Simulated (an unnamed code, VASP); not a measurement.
One calculation of Pd, two programs

INCAR

```
SYSTEM = Pd
PREC = Accurate ; ENCUT = 520
EDIFF = 1E-6 ; ISMEAR = -1
SIGMA = 0.05 ; LREAL = .FALSE.
LASPH = .TRUE. ; NELM = 150
ALGO = Normal ; ISIF = 2
LWAVE = .FALSE. ; LCHARG = .FALSE.
ISPIN = 2 ; MAGMOM = 0.5 0.5 0.5
LORBIT = 11 ; LMAXMIX = 4
NBANDS = 26
```

KPOINTS

```
Automatic mesh
0
G
  9 9 14
  0 0 0
```

Contents of POSCAR:

```
Pd
1.0
    4.3857618788      0.0000000000      0.0000000000
   -2.1928809394      3.7981812020      0.0000000000
    0.0000000000      0.0000000000      2.6023295583
Pd
3
Direct
    0.0000000000      1.0000000000      0.0000000000
    0.3333333333      0.6666666667      0.5000000000
    0.6666666667      0.3333333333      0.5000000000
```

Input for the unnamed code:

```yaml
crystal:
  lattice:
    - [4.3857618788, 0.0, 0.0]
    - [-2.1928809394, 3.798181202, 0.0]
    - [0.0, 0.0, 2.6023295583]
  atoms:
    - { symbol: Pd, position: [0.0, 1.0, 0.0], spin: 0.5 }
    - { symbol: Pd, position: [0.3333333333, 0.6666666667, 0.5], spin: 0.5 }
    - { symbol: Pd, position: [0.6666666667, 0.3333333333, 0.5], spin: 0.5 }
hamiltonian:
  xc: lda
  pseudopotentials:
    kind: paw
    paw:
      Pd: "pseudopotentials/Pd.paw"
basis:
  ecutwfc: 420
  fft_grid_basis: typed
kpoints:
  mp_grid: { grid: [9, 9, 14], shift: [0, 0, 0] }
magnetization:
  spin_polarized: true
scf:
  occupations: { method: fermi_dirac, width: 0.05 }
  lower_state_search: "off"
output:
  stress: true
```

Alike in both runs: task single point; functional LDA; k mesh 9 × 9 × 14; occupations fermi-dirac, width 0.05 eV; collinear spin.

|  | VASP | unnamed code |
| --- | --- | --- |
| version | VASP 6.6.1 | unnamed code |
| potentials or method | VASP PAW LDA potentials, release 64 (Pd), cutoff 520 eV | plane waves (420 eV) with PAW, scalar-relativistic |
| valence electrons in the cell | 30 | 54 |

|  | VASP | unnamed code | unnamed code less VASP |
| --- | --- | --- | --- |
| pressure (GPa) | 0.3 | 0.2 | -0.14 |
| traceless stress, the component that is largest in VASP (GPa) | 0.60 | 0.57 | -0.032 |
| net moment per atom (μB) | 0.00 | 0.00 | -0.001 |

LDA's correlation is that of Perdew and Zunger in VASP and of Perdew and Wang (1992) in the unnamed code. VASP's potentials hold 30 valence electrons a cell and the unnamed code's 54, so a difference there can come from the potentials and not from the codes. The unnamed code's warnings: seeded moment not kept.

Cost of the runs:

- unnamed code: 17 s of wall time on 2 threads of an Arm Neoverse V1.

Each time is that of a single run on a shared host, so it is rough. A run may also have computed things that aren't shown. The unnamed code was a development build. These times show the scale of the cost.
